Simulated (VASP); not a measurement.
# CaOsO3 (Pm-3m) in VASP: a series of runs

CaOsO3 is run at these levels: LDA; tasks: single point.

All numbers are computed with VASP 6.6.1; they aren't measurements. Logs are shortened: lines on timing, memory, paths and dates and some standing lists are left out, and cuts for length are marked.

## 1. The cell of the first run

It takes space group Pm-3m (No. 221, cubic). Conventional cell: a = 3.952 Å, b = 3.952 Å, c = 3.952 Å, α = 90.00°, β = 90.00°, γ = 90.00°. Ca (site symmetry m-3m) has 12 O at 2.79 Å and 8 Os at 3.42 Å within 3.7 Å. Within 2.6 Å of Os (site symmetry m-3m) lie 6 O at 1.98 Å. Within 2.6 Å of O (site symmetry 4/mmm) lie 2 Os at 1.98 Å.

## 2. Single point, LDA

Contents of INCAR:

```
SYSTEM = CaOsO3
PREC = Accurate ; ENCUT = 700
EDIFF = 1E-6 ; ISMEAR = 1
SIGMA = 0.1 ; LREAL = .False.
LASPH = .True. ; NELM = 120
ALGO = Normal ; ISIF = 2
LWAVE = .False. ; LCHARG = .False.
NBANDS = 30 ; GGA_COMPAT = .False.
```

Contents of KPOINTS:

```
Automatic mesh
0
Gamma
  2 2 2
  0 0 0
```

Contents of POSCAR:

```
CaOsO3
1.0
    3.9521600000      0.0000000000      0.0000000000
    0.0000000000      3.9521600000      0.0000000000
    0.0000000000      0.0000000000      3.9521600000
Ca Os O
1 1 3
Direct
    0.0000000000      0.0000000000      0.0000000000
    0.5000000000      0.5000000000      0.5000000000
    0.5000000000      0.5000000000      0.0000000000
    0.0000000000      0.5000000000      0.5000000000
    0.5000000000      0.0000000000      0.5000000000
```

Potentials or basis: VASP PAW LDA potentials, release 64 (Ca_sv, Os_sv_GW, O).

Launch:

```bash
> cat potpaw_LDA.64/Ca_sv/POTCAR potpaw_LDA.64/Os_sv_GW/POTCAR potpaw_LDA.64/O/POTCAR > POTCAR
> mpirun -np 1 vasp_std > vasp.out
```

OUTCAR:

```text
SYSTEM = CaOsO3
   PREC = Accurate
   ENCUT = 700
   EDIFF = 1E-6
   ISMEAR = 1
   LREAL = .False.
   LASPH = .True.
   NELM = 120
   ISIF = 2

 ion  position               nearest neighbor table
   1  0.000  0.000  0.000-
   2  0.500  0.500  0.500-   3 1.98   4 1.98   5 1.98   3 1.98   5 1.98   4 1.98
   3  0.500  0.500  0.000-   2 1.98   2 1.98
   4  0.000  0.500  0.500-   2 1.98   2 1.98
   5  0.500  0.000  0.500-   2 1.98   2 1.98

  LATTYP: Found a simple cubic cell.
 ALAT       =     3.9521600000

  Lattice vectors:

 A1 = (   3.9521600000,   0.0000000000,   0.0000000000)
 A2 = (   0.0000000000,   3.9521600000,   0.0000000000)
 A3 = (   0.0000000000,   0.0000000000,   3.9521600000)

Analysis of symmetry for initial positions (statically):
=====================================================================
 Subroutine PRICEL returns:
 Original cell was already a primitive cell.

 Routine SETGRP: Setting up the symmetry group for a
 simple cubic supercell.

 Subroutine GETGRP returns: Found 48 space group operations
 (whereof 48 operations were pure point group operations)
 out of a pool of 48 trial point group operations.

The static configuration has the point symmetry O_h .

Analysis of symmetry for dynamics (positions and initial velocities):
=====================================================================
 Subroutine PRICEL returns:
 Original cell was already a primitive cell.

 Routine SETGRP: Setting up the symmetry group for a
 simple cubic supercell.

 Subroutine GETGRP returns: Found 48 space group operations
 (whereof 48 operations were pure point group operations)
 out of a pool of 48 trial point group operations.

The dynamic configuration has the point symmetry O_h .

 Subroutine INISYM returns: Found 48 space group operations
 (whereof 48 operations are pure point group operations),
 and found     1 'primitive' translations

----------------------------------------------------------------------------------------

                                     Primitive cell

  volume of cell :      61.7310

[... 68 lines left out ...]
   LNONCOLLINEAR =      F non collinear calculations
   LSORBIT =      F    spin-orbit coupling
   LASPH  =      T    aspherical Exc in radial PAW
   ENCUT  =  700.0 eV  51.45 Ry    7.17 a.u.   8.53  8.53  8.53*2*pi/ulx,y,z
   NELM   =    120;   NELMIN=  2; NELMDL= -5     # of ELM steps
   EDIFF  = 0.1E-05   stopping-criterion for ELM
   LREAL  =      F    real-space projection
   EDIFFG = 0.1E-04   stopping-criterion for IOM
   NSW    =      0    number of steps for IOM
   IBRION =     -1    ionic relax: 0-MD 1-quasi-New 2-CG
   NFREE  =      0    steps in history (QN), initial steepest desc. (CG)
   ISIF   =      2    stress and relaxation
   ISYM   =      2    0-nonsym 1-usesym 2-fastsym
   POTIM  = 0.5000    time-step for ionic-motion
   TEBEG  =    0.0;   TEEND  =   0.0 temperature during run
   PSTRESS=    0.0 pullay stress
   NELECT =      44.0000    total number of electrons
   NUPDOWN=      -1.0000    fix difference up-down
   EMIN   =  10.00;   EMAX   =-10.00  energy-range for DOS
   EFERMI =   0.00;   METHOD = LEGACY
   ISMEAR =     1;   SIGMA  =   0.10  broadening in eV -4-tet -1-fermi 0-gaus
   EFERMI_NEDOS =   21; number of points for ismear=-14 and -15
   IALGO  =     38    algorithm
   IMIX   =      4    mixing-type and parameters
     AMIX     =   0.40;   BMIX     =  1.00
     AMIX_MAG =   1.60;   BMIX_MAG =  1.00
  volume/ion in A,a.u.               =      12.35        83.32
  Fermi-wavevector in a.u.,A,eV,Ry     =   1.462372  2.763482 29.096494  2.138532
  Thomas-Fermi vector in A             =   2.578593
   LORBIT       =      0    0 simple, 1 ext, 2 COOP (PROOUT), +10 PAW based schemes
   GGA     = CA    functional components
   LHFCALC =     F    Hartree Fock is set to
   AEXX    =    0.0000 exact exchange contribution
   IVDW    =     0    specifies the selected vdW correction
   LEPSILON=     F    determine dielectric tensor
   LRPA    =     F    only Hartree local field effects (RPA)
 non-spin polarized calculation
 Methfessel and Paxton  Order N= 1 SIGMA  =   0.10
  energy-cutoff  :      700.00
  volume of cell :       61.73
 maximum number of plane-waves:      2624
 NGX is ok and might be reduce to    36

 number of electron      44.0000010 magnetization

 Free energy of the ion-electron system (eV)
  ---------------------------------------------------
  ext. energy  EPLUGINS =         0.00000000
  ---------------------------------------------------
  free energy    TOTEN  =       -40.59061059 eV

  energy without entropy =      -40.57215501  energy(sigma->0) =      -40.58445873

 E-fermi :   6.8306     XC(G=0): -11.7861

 val. band max:        6.8028574370   @ k =   0.5000   0.0000   0.0000
 cond. band min:       7.0867164835   @ k =   0.0000   0.0000   0.0000
 fundamental gap:      0.2838590465
 Fermi energy:         6.8306331099

 k-point     1 :       0.0000    0.0000    0.0000
  band No.  band energies     occupation
      1     -80.9329      2.00000
      2     -40.5460      2.00000
      3     -40.5460      2.00000
      4     -40.5460      2.00000
      5     -34.7605      2.00000
      6     -16.0061      2.00000
[... 121 lines left out ...]
     29      11.8094      0.00000
     30      13.3899      0.00000

------------------------ aborting loop because EDIFF is reached ----------------------------------------

  FORCE on cell =-STRESS in cart. coord.  units (eV):
  Direction    XX          YY          ZZ          XY          YZ          ZX
  --------------------------------------------------------------------------------------
  -------------------------------------------------------------------------------------
  Total       -4.6711140     -4.6711140     -4.6711140      0.0000000      0.0000000     -0.0000000
  in kB     -121.2348538   -121.2348538   -121.2348538      0.0000000      0.0000000     -0.0000000
  external PRESSURE =    -121.2348538 kB  Pullay stress =       0.0000000 kB

 VOLUME and BASIS-vectors are now :
 -----------------------------------------------------------------------------
  energy-cutoff  :      700.00
  volume of cell :       61.73
      direct lattice vectors                 reciprocal lattice vectors
     3.952160000  0.000000000  0.000000000     0.253026193  0.000000000  0.000000000
     0.000000000  3.952160000  0.000000000     0.000000000  0.253026193  0.000000000
     0.000000000  0.000000000  3.952160000     0.000000000  0.000000000  0.253026193

 POSITION                                       TOTAL-FORCE (eV/Angst)
 -----------------------------------------------------------------------------------
      0.00000      0.00000      0.00000         0.000000      0.000000      0.000000
      1.97608      1.97608      1.97608         0.000000      0.000000      0.000000
      1.97608      1.97608      0.00000         0.000000      0.000000      0.000000
      0.00000      1.97608      1.97608         0.000000      0.000000      0.000000
      1.97608      0.00000      1.97608         0.000000      0.000000      0.000000
 -----------------------------------------------------------------------------------
    total drift:                                0.000000      0.000000      0.000000

  FREE ENERGIE OF THE ION-ELECTRON SYSTEM (eV)
  ---------------------------------------------------
  free  energy   TOTEN  =       -40.5906105867 eV

  energy  without entropy=      -40.5721550058  energy(sigma->0) =      -40.58445873
```

Run time: 7.6 s. Hardware: 1 thread of Intel Xeon 6975P-C (Granite Rapids), shared host; peak memory 0.18 GiB.

Results:

| Quantity | Value |
| --- | --- |
| Free energy | -40.5906 eV |
| Pressure | -12.1 GPa |
| Band gap on the k mesh | zero (bands 22 and 23 overlap by 4.03 eV) |

Caveat: the k points lie up to 0.79 Å⁻¹ apart, too coarse for converged energies and pressures of a metal; spin-orbit coupling is left out, which moves the levels of the heavy elements.

## 3. Single point, LDA

Contents of INCAR:

```
SYSTEM = CaOsO3
PREC     = Accurate       ! precision mode
ENCUT    = 700            ! plane-wave cutoff, eV
EDIFF    = 1E-6           ! SCF threshold, eV
ISMEAR   = 1              ! smearing method
SIGMA    = 0.1            ! smearing width, eV
LREAL    = .FALSE.        ! projectors in reciprocal space
LASPH    = .TRUE.         ! aspherical terms in the spheres
NELM     = 120            ! most SCF steps
ALGO     = Normal         ! electronic algorithm
ISIF     = 2              ! what is computed and relaxed
LWAVE    = .FALSE.        ! write WAVECAR
LCHARG   = .FALSE.        ! write CHGCAR
GGA      = CA             ! functional
NBANDS   = 30             ! bands
GGA_COMPAT= .FALSE.
```

Contents of KPOINTS:

```
regular mesh
0
G
  3 3 3
  0 0 0
```

POSCAR is that of step 2.

Potentials or basis: VASP PAW LDA potentials, release 64 (Ca_sv, Os_sv_GW, O).

Launch:

```bash
> cat potpaw_LDA.64/Ca_sv/POTCAR potpaw_LDA.64/Os_sv_GW/POTCAR potpaw_LDA.64/O/POTCAR > POTCAR
> mpirun -np 1 vasp_std > vasp.out
```

Wall time 11 s (1 thread of Intel Xeon Platinum 8488C (Sapphire Rapids), shared host); peak memory 0.18 GiB.

Results (log left out):

```yaml
Free_energy: -41.0514 eV
Pressure: -12.8 GPa
Band_gap_on_the_k_mesh: zero (bands 22 and 23 overlap by 3.25 eV)
```

Levels at points of the mesh, in eV from the Fermi level:
| k point | band 21 | band 22 | band 23 | band 24 | band 25 | band 26 |
| --- | --- | --- | --- | --- | --- | --- |
| (0.00, 0.00, 0.00) | -3.05 | -3.05 | -3.05 | 0.46 | 0.46 | 1.90 |

Caveat: the k points lie up to 0.53 Å⁻¹ apart, too coarse for converged energies and pressures of a metal; spin-orbit coupling is left out, which moves the levels of the heavy elements.

The gap in the log of VASP goes by the Fermi energy; the results here count the filled bands.